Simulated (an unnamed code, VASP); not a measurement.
# LiSc3: VASP beside the unnamed code

```
Li Sc
1.0
     4.09073    0.00000    0.00000
     0.00000    4.09073    0.00000
     0.00000    0.00000    4.09073
Li Sc
1 3
Direct
  0.00000 0.00000 0.00000
  0.00000 0.50000 0.50000
  0.50000 0.00000 0.50000
  0.50000 0.50000 0.00000
```

Alike in both runs: task relaxation of cell and atoms; functional PBE; k mesh 4 × 4 × 4; occupations gaussian, width 0.1 eV; no spin polarisation.

```csv
,VASP,unnamed code
version,VASP 6.6.1,unnamed code
potentials or method,"VASP PAW PBE potentials, release 64 (Li_sv, Sc_sv), cutoff 600 eV","scalar-relativistic, plane waves, PAW"
valence electrons in the cell,36,36
```

```csv
,VASP,unnamed code,unnamed code less VASP
"gap on the k mesh at the Fermi level, each at its own relaxed structure (eV)",none,none,-
relaxed volume (Å³/atom),23.37,23.20,-0.171
relaxed length of the cell vector where the two differ most in proportion (Å),4.538,4.527,-0.0111
```

A gap of «none» marks a metal or a gap that the smearing closes.

The k mesh is coarse, so the values compare programs but aren't converged. Noted on VASP's run: the cutoff is under 1.25 times that of the potentials, so the pressure is a little rough; the volume moved by over 15 %.

Cost of the runs:

- unnamed code: 6.2 s of wall time on 1 thread of an Arm Neoverse V2, started by `dft run input.yaml --threads 1 --pin off --max-ram 2560MiB --backend cpu --events-out ev --progress --plain --runs-dir out`.

Each run was timed once on a host shared with other jobs, which can slow it. The unnamed code's time covers its whole relaxation, of 5 steps. The unnamed code was a development build.
